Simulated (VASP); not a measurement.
Set up this calculation in VASP 6.6.1, as the native input.

* Task: single point
* Functional: PBE0
* Potentials or basis: VASP PAW PBE potentials, release 64 (Ga_d)
* Cutoff: 400 eV
* k mesh: 5 × 5 × 4
* Occupations: fermi-dirac, width 0.05 eV
* Spin: no spin polarisation
* Dipole correction: no
* Grid for exact exchange (PRECFOCK): Normal
* Further INCAR settings: ALGO = Normal; EDIFF = 1e-06; NBANDS = 20
* Share of exact exchange: 0.25

Crystal: Ga.

```
CELL_PARAMETERS angstrom
1.45960 -4.09192 0.00000
1.45960 4.09192 0.00000
0.00000 0.00000 3.19099
ATOMIC_POSITIONS crystal
Ga 0.13300 0.86700 0.75000
Ga 0.86700 0.13300 0.25000
```

The input as run:

POSCAR

```
Ga
1.0
    1.4596029289     -4.0919213144      0.0000000000
    1.4596029289      4.0919213144      0.0000000000
    0.0000000000      0.0000000000      3.1909939893
Ga
2
Direct
    0.1330000000      0.8670000000      0.7500000000
    0.8670000000      0.1330000000      0.2500000000
```

INCAR.step1

```
PREC = Accurate
ENCUT = 400
EDIFF = 1E-5
ISMEAR = -1
SIGMA = 0.05
LREAL = False
LASPH = True
NELM = 120
ALGO = Normal
ISIF = 2
LWAVE = True
LCHARG = False
GGA = PE
NBANDS = 20
GGA_COMPAT = False
```

INCAR.step2

```
PREC = Accurate
ENCUT = 400
EDIFF = 1E-6
ISMEAR = -1
SIGMA = 0.05
LREAL = False
LASPH = True
NELM = 120
ALGO = Normal
ISIF = 2
LWAVE = False
LCHARG = False
GGA = PE
LHFCALC = True
AEXX = 0.25
PRECFOCK = Normal
ISTART = 1
NBANDS = 20
GGA_COMPAT = False
```

KPOINTS

```
regular mesh
0
Gamma
  5 5 4
```

Potentials or basis: VASP PAW PBE potentials, release 64 (Ga_d).

The run is started by

```bash
$ cat potpaw_PBE.64/Ga_d/POTCAR > POTCAR
$ cp INCAR.step1 INCAR
$ mpirun -np 1 vasp_std > vasp.out
$ cp INCAR.step2 INCAR
$ mpirun -np 1 vasp_std > vasp.out
```

Results of the run:

```yaml
Pressure: -1.7 GPa
Largest_force: 0.408 eV/Å
Band_gap_on_the_k_mesh: zero (bands 13 and 14 overlap by 9.83 eV)
```

Caveat: the k points lie up to 0.49 Å⁻¹ apart, too coarse for converged energies and pressures of a metal; the PAW data sets were made with another functional, which shifts forces and pressure a little.

Run time: 53 min on 1 thread of Intel Xeon 8259CL, with other jobs on the host, peak memory 0.17 GiB.
